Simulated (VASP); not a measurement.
Input of a VASP 6.6.1 run:

INCAR

```
PREC = Accurate
ENCUT = 520
EDIFF = 1E-6
ISMEAR = -1
SIGMA = 0.02
LREAL = F
LASPH = T
NELM = 100
ALGO = Normal
ISIF = 2
LWAVE = F
LCHARG = T
LDIPOL = T
IDIPOL = 3
DIPOL = 0.5 0.5 0.292
GGA = PE
LELF = T
LVHAR = T
LVACPOTAV = T
NBANDS = 20
```

File KPOINTS:

```
Automatic mesh
0
Gamma
  12 12 1
```

File POSCAR:

```
WS2
1.0
    3.1803110302      0.0000000000      0.0000000000
   -1.5901555151      2.7542301441      0.0000000000
    0.0000000000      0.0000000000     30.8325707176
W S
1 2
Direct
    0.3333333333      0.6666666667      0.2918991116
    0.6666666667      0.3333333333      0.3424814393
    0.6666666667      0.3333333333      0.2413167839
```

Potentials or basis: VASP PAW PBE potentials, release 64 (W_sv, S).

Run with:

```sh
$ cat potpaw_PBE.64/W_sv/POTCAR potpaw_PBE.64/S/POTCAR > POTCAR
$ mpirun -np 1 vasp_std > vasp.out
```

Task: Estimate the band gap on the k mesh.

Result: 1.81 eV.

Task: Estimate the largest force.

Result: 0.284 eV/Å.

Forces on the atoms (eV/Å):
```
W    0.000  0.000  0.000
S    0.000  0.000  0.284
S    0.000  0.000 -0.284
```

Caveat: spin-orbit coupling is left out, which moves the levels of the heavy elements.

Run time: the PBE single point behind this (3 atoms in its input) needed 5.1 min of wall time on one MPI rank of AMD EPYC 7R13. The host was shared, so the time is rough.
